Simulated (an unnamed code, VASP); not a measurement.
## Li4BH: VASP beside the unnamed code

```
Li B H
1.0
     3.24071    0.00000    0.00000
    -1.62036    2.80654    0.00000
     0.00000    0.00000    9.81266
Li B H
4 1 1
Direct
  0.33333 0.66667 0.85965
  0.66667 0.33333 0.14035
  0.33333 0.66667 0.36833
  0.66667 0.33333 0.63167
  0.00000 0.00000 0.00000
  0.00000 0.00000 0.50000
```

Alike in both runs: task relaxation of cell and atoms; functional PBE; k mesh 6 × 6 × 2; occupations gaussian, width 0.1 eV; no spin polarisation.

```csv
,VASP,unnamed code
version,VASP 6.6.1,unnamed code
potentials or method,"VASP PAW PBE potentials, release 64 (Li_sv, B, H), cutoff 600 eV","scalar-relativistic, plane waves, PAW"
valence electrons in the cell,16,16
```

The unnamed code gave:

* gap on the k mesh at the Fermi level, each at its own relaxed structure (eV): none
* relaxed volume (Å³/atom): 11.69
* relaxed length of the cell vector where the two differ most in proportion (Å): 11.143

Problem. Which values does VASP return?

Solution. gap on the k mesh at the Fermi level, each at its own relaxed structure (eV): none; relaxed volume (Å³/atom): 11.53; relaxed length of the cell vector where the two differ most in proportion (Å): 11.024.

A gap of «none» marks a metal or a gap that the smearing closes.

The k mesh is coarse, so the values compare programs but aren't converged. Noted on VASP's run: the cutoff is under 1.25 times that of the potentials, so the pressure is a little rough; the volume moved by over 15 %.

Time and hardware:

- unnamed code: 15 s of wall time on 1 thread of an Arm Neoverse V1, started by `dft run input.yaml --threads 1 --pin off --max-ram 2048MiB --backend cpu --events-out ev --progress --plain --runs-dir out`.

Each time is that of a single run on a shared host, so it is rough. The unnamed code's time covers its whole relaxation, of 9 steps. The unnamed code was a development build. These times show the scale of the cost.
